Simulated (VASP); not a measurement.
# ScAl2 (P-6m2) in VASP: single point with PBE

Aim: the single point of ScAl2 with PBE.

Program: VASP 6.6.1. These are calculated values, not measurements. Logs are shortened: lines on timing, memory, paths and dates and some standing lists are left out, and cuts for length are marked.

### Step 1. The cell of the first run

The structure is hexagonal, space group P-6m2 (No. 187). The conventional cell has a = 2.892 Å, b = 2.892 Å, c = 13.717 Å, α = 90.00°, β = 90.00°, γ = 120.00°. Sc (site symmetry 3m) has 6 Al at 2.83 Å and 6 Sc at 2.89 Å within 3.7 Å. Al (site symmetry 3m) has 3 Sc at 2.83 Å and 9 Al at 2.83 to 2.89 Å within 3.7 Å. Al (site symmetry -6m2) has 6 Sc at 2.83 Å and 6 Al at 2.89 Å within 3.7 Å. Al (site symmetry -6m2) has 12 Al at 2.83 to 2.89 Å within 3.7 Å.

### Step 2. Single point, PBE

The input, INCAR:

```
SYSTEM = ScAl2
ALGO = Fast
EDIFF = 1E-7
ENCUT = 520
GGA = PE
ISIF = 2
ISMEAR = 0
LASPH = .TRUE.
LCHARG = .FALSE.
LREAL = .FALSE.
LWAVE = .FALSE.
NBANDS = 26
NELM = 80
PREC = Accurate
SIGMA = 0.1
```

The input, KPOINTS:

```
k-points
0
G
  6 6 2
  0 0 0
```

The input, POSCAR:

```
ScAl2
1.0
    2.8924682500      0.0000000000      0.0000000000
   -1.4462341300      2.5049509900      0.0000000000
    0.0000000000      0.0000000000     13.7173929000
Sc Al
2 4
Direct
    0.6666666700      0.3333333300      0.8333333300
    0.6666666700      0.3333333300      0.1666666700
    0.3333333300      0.6666666700      0.6666666700
    0.3333333300      0.6666666700      0.0000000000
    0.3333333300      0.6666666700      0.3333333300
    0.6666666700      0.3333333300      0.5000000000
```

Potentials or basis: VASP PAW PBE potentials, release 64 (Sc_sv, Al).

On the command line:

```
$ cat potpaw_PBE.64/Sc_sv/POTCAR potpaw_PBE.64/Al/POTCAR > POTCAR
$ mpirun -np 1 vasp_std > vasp.out
```

OUTCAR:

```text
SYSTEM = ScAl2
   EDIFF = 1E-7
   ENCUT = 520
   GGA = PE
   ISIF = 2
   ISMEAR = 0
   LASPH = .TRUE.
   LREAL = .FALSE.
   NELM = 80
   PREC = Accurate

 ion  position               nearest neighbor table
   1  0.667  0.333  0.833-   3 2.83   3 2.83   3 2.83   4 2.83   4 2.83   4 2.83
   2  0.667  0.333  0.167-   5 2.83   5 2.83   5 2.83   4 2.83   4 2.83   4 2.83
   3  0.333  0.667  0.667-   1 2.83   1 2.83   1 2.83   6 2.83   6 2.83   6 2.83
   4  0.333  0.667  0.000-   1 2.83   2 2.83   1 2.83   2 2.83   1 2.83   2 2.83
   5  0.333  0.667  0.333-   2 2.83   2 2.83   2 2.83   6 2.83   6 2.83   6 2.83
   6  0.667  0.333  0.500-   3 2.83   5 2.83   3 2.83   5 2.83   3 2.83   5 2.83

  LATTYP: Found a hexagonal cell.
 ALAT       =     2.8924682500
 C/A-ratio  =     4.7424523675

  Lattice vectors:

 A1 = (   2.8924682500,   0.0000000000,   0.0000000000)
 A2 = (  -1.4462341300,   2.5049509900,   0.0000000000)
 A3 = (   0.0000000000,   0.0000000000,  13.7173929000)

Analysis of symmetry for initial positions (statically):
=====================================================================
 Subroutine PRICEL returns:
 Original cell was already a primitive cell.

 Routine SETGRP: Setting up the symmetry group for a
 hexagonal supercell.

 Subroutine GETGRP returns: Found 12 space group operations
 (whereof 12 operations were pure point group operations)
 out of a pool of 24 trial point group operations.

The static configuration has the point symmetry D_3h.

Analysis of symmetry for dynamics (positions and initial velocities):
=====================================================================
 Subroutine PRICEL returns:
 Original cell was already a primitive cell.

 Routine SETGRP: Setting up the symmetry group for a
 hexagonal supercell.

 Subroutine GETGRP returns: Found 12 space group operations
 (whereof 12 operations were pure point group operations)
 out of a pool of 24 trial point group operations.

The dynamic configuration has the point symmetry D_3h.

 Subroutine INISYM returns: Found 12 space group operations
 (whereof 12 operations are pure point group operations),
 and found     1 'primitive' translations

----------------------------------------------------------------------------------------

                                     Primitive cell

  volume of cell :      99.3892

  direct lattice vectors                    reciprocal lattice vectors
     2.892468250  0.000000000  0.000000000     0.345725489  0.199604704  0.000000000
    -1.446234130  2.504950990  0.000000000     0.000000000  0.399209407  0.000000000
     0.000000000  0.000000000 13.717392900     0.000000000  0.000000000  0.072900150

  length of vectors
     2.892468250  2.892468258 13.717392900     0.399209408  0.399209407  0.072900150

  position of ions in fractional coordinates (direct lattice)
     0.666666670  0.333333330  0.833333330
     0.666666670  0.333333330  0.166666670
     0.333333330  0.666666670  0.666666670
     0.333333330  0.666666670  0.000000000
     0.333333330  0.666666670  0.333333330
     0.666666670  0.333333330  0.500000000

  ion indices of the primitive-cell ions
   primitive index   ion index
                 1           1
                 2           2
                 3           3
                 4           4
                 5           5
                 6           6

----------------------------------------------------------------------------------------

 KPOINTS: k-points

Automatic generation of k-mesh.
 Grid dimensions read from file:
 generate k-points for:    6    6    2

 Generating k-lattice:

  Cartesian coordinates                     Fractional coordinates (reciprocal lattice)
     0.057620915  0.033267451  0.000000000     0.166666667  0.000000000  0.000000000
     0.000000000  0.066534901  0.000000000     0.000000000  0.166666667  0.000000000
     0.000000000  0.000000000  0.036450075     0.000000000  0.000000000  0.500000000

  Length of vectors
     0.066534901  0.066534901  0.036450075

  Shift w.r.t. Gamma in fractional coordinates (k-lattice)
     0.000000000  0.000000000  0.000000000

 Subroutine IBZKPT returns following result:
 ===========================================

 Found     14 irreducible k-points:

 Following reciprocal coordinates:
            Coordinates               Weight
  0.000000  0.000000  0.000000      1.000000
  0.166667  0.000000  0.000000      6.000000
  0.333333  0.000000  0.000000      6.000000
  0.500000  0.000000  0.000000      3.000000
  0.166667  0.166667  0.000000      6.000000
  0.333333  0.166667  0.000000     12.000000
  0.333333  0.333333  0.000000      2.000000
  0.000000  0.000000  0.500000      1.000000
  0.166667  0.000000  0.500000      6.000000
  0.333333  0.000000  0.500000      6.000000
  0.500000  0.000000  0.500000      3.000000
  0.166667  0.166667  0.500000      6.000000
  0.333333  0.166667  0.500000     12.000000
  0.333333  0.333333  0.500000      2.000000
   k-points           NKPTS =     14   k-points in BZ     NKDIM =     14   number of bands    NBANDS=     26
   number of dos      NEDOS =    301   number of ions     NIONS =      6
   total plane-waves  NPLWV =  62208
   dimension x,y,z NGX =    24 NGY =   24 NGZ =  108
   dimension x,y,z NGXF=    48 NGYF=   48 NGZF=  216
   ions per type =               2   4
   NGX,Y,Z   is equivalent  to a cutoff of  13.79, 13.79, 13.09 a.u.
   NGXF,Y,Z  is equivalent  to a cutoff of  27.59, 27.59, 26.18 a.u.
 SYSTEM =  ScAl2
   PREC   = accura    normal or accurate (medium, high low for compatibility)
   ISTART =      0    job   : 0-new  1-cont  2-samecut
   ICHARG =      2    charge: 1-file 2-atom 10-const
   ISPIN  =      1    spin polarized calculation?
   LNONCOLLINEAR =      F non collinear calculations
   LSORBIT =      F    spin-orbit coupling
   LASPH  =      T    aspherical Exc in radial PAW
   ENCUT  =  520.0 eV  38.22 Ry    6.18 a.u.   5.38  5.38 25.51*2*pi/ulx,y,z
   NELM   =     80;   NELMIN=  2; NELMDL= -5     # of ELM steps
   EDIFF  = 0.1E-06   stopping-criterion for ELM
   LREAL  =      F    real-space projection
   EDIFFG = 0.1E-05   stopping-criterion for IOM
   NSW    =      0    number of steps for IOM
   IBRION =     -1    ionic relax: 0-MD 1-quasi-New 2-CG
   NFREE  =      0    steps in history (QN), initial steepest desc. (CG)
   ISIF   =      2    stress and relaxation
   ISYM   =      2    0-nonsym 1-usesym 2-fastsym
   POTIM  = 0.5000    time-step for ionic-motion
   TEBEG  =    0.0;   TEEND  =   0.0 temperature during run
   PSTRESS=    0.0 pullay stress
   NELECT =      34.0000    total number of electrons
   NUPDOWN=      -1.0000    fix difference up-down
   EMIN   =  10.00;   EMAX   =-10.00  energy-range for DOS
   EFERMI =   0.00;   METHOD = LEGACY
   ISMEAR =     0;   SIGMA  =   0.10  broadening in eV -4-tet -1-fermi 0-gaus
   EFERMI_NEDOS =   21; number of points for ismear=-14 and -15
   IALGO  =     68    algorithm
   IMIX   =      4    mixing-type and parameters
     AMIX     =   0.40;   BMIX     =  1.00
     AMIX_MAG =   1.60;   BMIX_MAG =  1.00
  volume/ion in A,a.u.               =      16.56       111.79
  Fermi-wavevector in a.u.,A,eV,Ry     =   1.144954  2.163649 17.836142  1.310919
  Thomas-Fermi vector in A             =   2.281644
   LORBIT       =      0    0 simple, 1 ext, 2 COOP (PROOUT), +10 PAW based schemes
   GGA     = PE    functional components
   LHFCALC =     F    Hartree Fock is set to
   AEXX    =    0.0000 exact exchange contribution
   IVDW    =     0    specifies the selected vdW correction
   LEPSILON=     F    determine dielectric tensor
   LRPA    =     F    only Hartree local field effects (RPA)
 non-spin polarized calculation
 RMM-DIIS sequential band-by-band and
 Gauss-broadening in eV      SIGMA  =   0.10
  energy-cutoff  :      520.00
  volume of cell :       99.39
 maximum number of plane-waves:      2740
 NGX is ok and might be reduce to    24
   NGX = 11   NGY = 11   NGZ = 51

 number of electron      33.9999997 magnetization

 Free energy of the ion-electron system (eV)
  ---------------------------------------------------
  ext. energy  EPLUGINS =         0.00000000
  ---------------------------------------------------
  free energy    TOTEN  =       -27.49739059 eV

  energy without entropy =      -27.47350469  energy(sigma->0) =      -27.48544764

 E-fermi :   7.3973     XC(G=0): -10.6534

 val. band max:        7.3949700185   @ k =   0.5000   0.0000   0.5000
 cond. band min:       7.4235168437   @ k =   0.3333   0.0000   0.0000
 fundamental gap:      0.0285468252
 Fermi energy:         7.3972613435

 k-point     1 :       0.0000    0.0000    0.0000
  band No.  band energies     occupation
      1     -41.2469      2.00000
      2     -41.2467      2.00000
      3     -20.0269      2.00000
      4     -20.0177      2.00000
      5     -19.4219      2.00000
      6     -19.4219      2.00000
[... 18 lines left out ...]
     25      11.5148      0.00000
     26      12.5693      0.00000

 k-point     2 :       0.1667    0.0000    0.0000
  band No.  band energies     occupation
      1     -41.2044      2.00000
      2     -41.2042      2.00000
      3     -19.9814      2.00000
      4     -19.9735      2.00000
      5     -19.6715      2.00000
      6     -19.6711      2.00000
[... 18 lines left out ...]
     25      11.2270      0.00000
     26      12.4335      0.00000

 k-point     3 :       0.3333    0.0000    0.0000
  band No.  band energies     occupation
      1     -41.1184      2.00000
      2     -41.1182      2.00000
      3     -20.1483      2.00000
      4     -20.1474      2.00000
      5     -19.8896      2.00000
      6     -19.8840      2.00000
[... 18 lines left out ...]
     25      10.8812      0.00000
     26      11.9527      0.00000

 k-point     4 :       0.5000    0.0000    0.0000
  band No.  band energies     occupation
      1     -41.0747      2.00000
      2     -41.0746      2.00000
      3     -20.3769      2.00000
      4     -20.3758      2.00000
      5     -19.8431      2.00000
      6     -19.8388      2.00000
[... 18 lines left out ...]
     25      10.7105      0.00000
     26      12.1758      0.00000

 k-point     5 :       0.1667    0.1667    0.0000
  band No.  band energies     occupation
      1     -41.1400      2.00000
      2     -41.1399      2.00000
      3     -19.9850      2.00000
      4     -19.9843      2.00000
      5     -19.9127      2.00000
      6     -19.9065      2.00000
[... 18 lines left out ...]
     25      10.7439      0.00000
     26      11.3370      0.00000

 k-point     6 :       0.3333    0.1667    0.0000
  band No.  band energies     occupation
      1     -41.0748      2.00000
      2     -41.0747      2.00000
      3     -20.2566      2.00000
      4     -20.2556      2.00000
      5     -19.8434      2.00000
      6     -19.8390      2.00000
[... 137 lines left out ...]
 k-point    11 :       0.5000    0.0000    0.5000
  band No.  band energies     occupation
      1     -41.0747      2.00000
      2     -41.0746      2.00000
      3     -20.3769      2.00000
      4     -20.3758      2.00000
      5     -19.8431      2.00000
      6     -19.8388      2.00000
[... 18 lines left out ...]
     25      10.8477      0.00000
     26      12.1302      0.00000

 k-point    12 :       0.1667    0.1667    0.5000
  band No.  band energies     occupation
      1     -41.1400      2.00000
      2     -41.1399      2.00000
      3     -19.9850      2.00000
      4     -19.9843      2.00000
      5     -19.9127      2.00000
      6     -19.9066      2.00000
[... 18 lines left out ...]
     25      10.8683      0.00000
     26      11.7491      0.00000

 k-point    13 :       0.3333    0.1667    0.5000
  band No.  band energies     occupation
      1     -41.0748      2.00000
      2     -41.0747      2.00000
      3     -20.2566      2.00000
      4     -20.2556      2.00000
      5     -19.8433      2.00000
      6     -19.8390      2.00000
[... 18 lines left out ...]
     25      10.1963      0.00000
     26      10.8191      0.00000

 k-point    14 :       0.3333    0.3333    0.5000
  band No.  band energies     occupation
      1     -41.0530      2.00000
      2     -41.0529      2.00000
      3     -20.0919      2.00000
      4     -20.0910      2.00000
      5     -20.0841      2.00000
      6     -20.0837      2.00000
[... 18 lines left out ...]
     25      10.4973      0.00000
     26      10.6646      0.00000

------------------------ aborting loop because EDIFF is reached ----------------------------------------

  FORCE on cell =-STRESS in cart. coord.  units (eV):
  Direction    XX          YY          ZZ          XY          YZ          ZX
  --------------------------------------------------------------------------------------
  -------------------------------------------------------------------------------------
  Total        7.9998492      7.9998492      9.3954793     -0.0000000      0.0000000      0.0000000
  in kB      128.9593900    128.9593906    151.4572645     -0.0000003      0.0000000      0.0000000
  external PRESSURE =     136.4586817 kB  Pullay stress =       0.0000000 kB

 VOLUME and BASIS-vectors are now :
 -----------------------------------------------------------------------------
  energy-cutoff  :      520.00
  volume of cell :       99.39
      direct lattice vectors                 reciprocal lattice vectors
     2.892468250  0.000000000  0.000000000     0.345725489  0.199604704  0.000000000
    -1.446234130  2.504950990  0.000000000     0.000000000  0.399209407  0.000000000
     0.000000000  0.000000000 13.717392900     0.000000000  0.000000000  0.072900150

 POSITION                                       TOTAL-FORCE (eV/Angst)
 -----------------------------------------------------------------------------------
      1.44623      0.83498     11.43116         0.000000     -0.000000     -0.424192
      1.44623      0.83498      2.28623         0.000000     -0.000000      0.424192
     -0.00000      1.66997      9.14493        -0.000000      0.000000     -0.607017
     -0.00000      1.66997      0.00000        -0.000000      0.000000      0.000000
     -0.00000      1.66997      4.57246        -0.000000      0.000000      0.607017
      1.44623      0.83498      6.85870        -0.000000      0.000000      0.000000
 -----------------------------------------------------------------------------------
    total drift:                               -0.000031      0.000018      0.000000

  FREE ENERGIE OF THE ION-ELECTRON SYSTEM (eV)
  ---------------------------------------------------
  free  energy   TOTEN  =       -27.4973905943 eV

  energy  without entropy=      -27.4735046905  energy(sigma->0) =      -27.48544764
```

It took 1.8 min on 1 thread of Intel Xeon 8259CL, shared host; peak memory 0.24 GiB.

Results:

* Free energy: -27.4974 eV
* Pressure: 13.6 GPa
* Largest force: 0.607 eV/Å
* Band gap on the k mesh: zero (bands 17 and 18 overlap by 2.51 eV)

Forces on the atoms (eV/Å):
```
Sc   0.000  0.000 -0.424
Sc   0.000  0.000  0.424
Al   0.000  0.000 -0.607
Al   0.000  0.000  0.000
Al   0.000  0.000  0.607
Al   0.000  0.000  0.000
```

Stress tensor (GPa, compression positive):
```
12.90  0.00  0.00
 0.00 12.90  0.00
 0.00  0.00 15.15
```

Caveat: the k points lie up to 0.42 Å⁻¹ apart, too coarse for converged energies and pressures of a metal.

The gap in the log of VASP goes by the Fermi energy; the results here count the filled bands.